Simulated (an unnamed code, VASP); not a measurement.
Two plane-wave programs on IrAuC6N6

```
Ir C Au N
1.0
     0.00000    5.37079    5.37079
     5.37079    0.00000    5.37079
     5.37079    5.37079    0.00000
Ir C Au N
1 6 1 6
Direct
  0.50000 0.50000 0.50000
  0.79403 0.20597 0.20597
  0.20597 0.79403 0.20597
  0.20597 0.20597 0.79403
  0.20597 0.79403 0.79403
  0.79403 0.20597 0.79403
  0.79403 0.79403 0.20597
  0.00000 0.00000 0.00000
  0.68564 0.31436 0.31436
  0.31436 0.68564 0.31436
  0.31436 0.31436 0.68564
  0.31436 0.68564 0.68564
  0.68564 0.31436 0.68564
  0.68564 0.68564 0.31436
```

Alike in both runs: functional PBE; k mesh 6 × 6 × 6; occupations gaussian, width 0.1 eV; no spin polarisation.

The unnamed code relaxed the structure, and its values are those at the end. VASP's run is a single point on that final structure, the one shown.

|  | VASP | unnamed code |
| --- | --- | --- |
| version | VASP 6.6.1 | unnamed code |
| potentials or method | VASP PAW PBE potentials, release 64 (Ir, C, Au, N) | scalar-relativistic, plane waves, PAW |
| plane-wave cutoff (eV) | 520 | 420 |
| valence electrons in the cell | 74 | 90 |

|  | VASP | unnamed code | unnamed code less VASP |
| --- | --- | --- | --- |
| gap on the k mesh at the Fermi level (eV) | none | none | - |
| pressure (GPa) | 0.5 | 0.0 | -0.50 |
| rms of the force components (eV/Å) | 0.189 | 0.001 | -0.1882 |

A gap of «none» marks a metal or a gap that the smearing closes. One of these differences is far larger than is usual between the two programs; its cause wasn't traced. VASP's potentials hold 74 valence electrons a cell and the unnamed code's 90, so a difference there can come from the potentials and not from the codes.

Neither program's run includes spin-orbit coupling. Noted on VASP's run: the standard files for N, O and F lose accuracy on very short bonds.

Cost of the runs:

|  | unnamed code | VASP |
| --- | --- | --- |
| wall time | 42 s | not given |
| run on | 1 thread | 1 core |
| processor | Intel Xeon Platinum 8488C (Sapphire Rapids) | Intel Xeon Platinum 8259CL (Skylake/Cascade Lake) |
| launch command | `dft run input.yaml --threads 1 --pin off --max-ram 2560MiB --backend cpu --events-out ev --progress --plain --runs-dir out` | `mpirun -np 1 vasp_std > vasp.out` |

Each time is that of a single run on a host shared with other jobs, which can slow it. The unnamed code's time covers its whole relaxation, of 3 steps. The unnamed code was a development build.
